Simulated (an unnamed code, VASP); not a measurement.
## Two plane-wave programs on HfTe2H

INCAR

```
SYSTEM = HfTe2H
PREC = Accurate
ENCUT = 400
EDIFF = 1E-6
ISMEAR = 0
SIGMA = 0.1
LREAL = .FALSE.
LASPH = .TRUE.
NELM = 200
ALGO = Normal
ISIF = 2
LWAVE = .FALSE.
LCHARG = .TRUE.
ISPIN = 2
MAGMOM = 0 0 0 1
LORBIT = 11
LMAXMIX = 4
LDIPOL = .TRUE.
IDIPOL = 3
DIPOL = 0.5 0.5 0.338
GGA = PE
IVDW = 12
LELF = .TRUE.
LVHAR = .TRUE.
LVACPOTAV = .TRUE.
NBANDS = 24
GGA_COMPAT = .FALSE.
NELMDL = -8
```

Contents of KPOINTS:

```
regular mesh
0
G
  9 9 1
  0 0 0
```

POSCAR

```
HfTe2H
1.0
    3.9048266016      0.0000000000      0.0000000000
   -1.9524133008      3.3816790344      0.0000000000
    0.0000000000      0.0000000000     20.8899903394
Hf Te H
1 2 1
Direct
    0.0000000000      0.0000000000      0.2774053542
    0.3333333333      0.6666666667      0.3633314432
    0.6666666667      0.3333333333      0.1914792652
    0.3333333333      0.8333333333      0.5213018370
```

Input for the unnamed code:

```yaml
crystal:
  lattice:
    - [3.9048266016, 0.0, 0.0]
    - [-1.9524133008, 3.3816790344, 0.0]
    - [0.0, 0.0, 20.8899903394]
  atoms:
    - { symbol: Hf, position: [0.0, 0.0, 0.2774053542] }
    - { symbol: Te, position: [0.3333333333, 0.6666666667, 0.3633314432] }
    - { symbol: Te, position: [0.6666666667, 0.3333333333, 0.1914792652] }
    - { symbol: H, position: [0.3333333333, 0.8333333333, 0.521301837], spin: 1.0 }
basis:
  ecutwfc: 420
kpoints:
  mp_grid: { grid: [9, 9, 1] }
hamiltonian:
  xc: pbe
  pseudopotentials: { kind: paw, paw: { folder: soft_1 } }
  dispersion: d3bj
scf:
  occupations: { method: gaussian, width: 0.1 }
output:
  forces: true
  eigenvalues: true
  populations: true
magnetization:
  spin_polarized: true
efield:
  axis: 3
  dipole_correction: true
  ramp_width: 0.04
```

Alike in both runs: task single point; functional PBE; dispersion D3(BJ); k mesh 9 × 9 × 1; occupations gaussian, width 0.1 eV; collinear spin.

|  | VASP | unnamed code |
| --- | --- | --- |
| version | VASP 6.6.1 | unnamed code |
| potentials or method | VASP PAW PBE potentials, release 64 (Hf_pv, Te, H), cutoff 400 eV | scalar-relativistic, plane waves, PAW |
| valence electrons in the cell | 23 | 59 |

The unnamed code gave:

| Item | Value |
| --- | --- |
| gap on the k mesh at the Fermi level (eV) | none |
| rms of the force components (eV/Å) | 0.011 |
| net moment per atom (μB) | 0.25 |
| size of the moment on the site where the two differ most (μB) | 0.90 |
| work function, face that differs most (eV) | 4.73 |

Q: What did VASP give for the same quantities?

A: gap on the k mesh at the Fermi level (eV): none; rms of the force components (eV/Å): 0.018; net moment per atom (μB): 0.25; size of the moment on the site where the two differ most (μB): 0.38; work function, face that differs most (eV): 4.74.

Site moments also hang on the region over which each program counts them. Atom by atom the forces differ by 0.010 eV/Å (rms over components). A gap of «none» marks a metal or a gap that the smearing closes. VASP's potentials hold 23 valence electrons a cell and the unnamed code's 59, so a difference there can come from the potentials and not from the codes.

Neither program's run includes spin-orbit coupling.

Cost of the runs:

|  | unnamed code | VASP |
| --- | --- | --- |
| wall time | 237 s | not given |
| run on | 1 thread | 1 core |
| processor | Arm Neoverse N1 | Intel Xeon 8259CL |
| launch command | `dft run input.yaml --threads 1 --pin off --max-ram 3072MiB --backend cpu --events-out ev --progress --plain --runs-dir out` | `mpirun -np 1 vasp_std > vasp.out` |

Each run was timed once on a host shared with other jobs, which can slow it. A run may also have computed things that aren't shown. The unnamed code was a development build. These times show the scale of the cost.
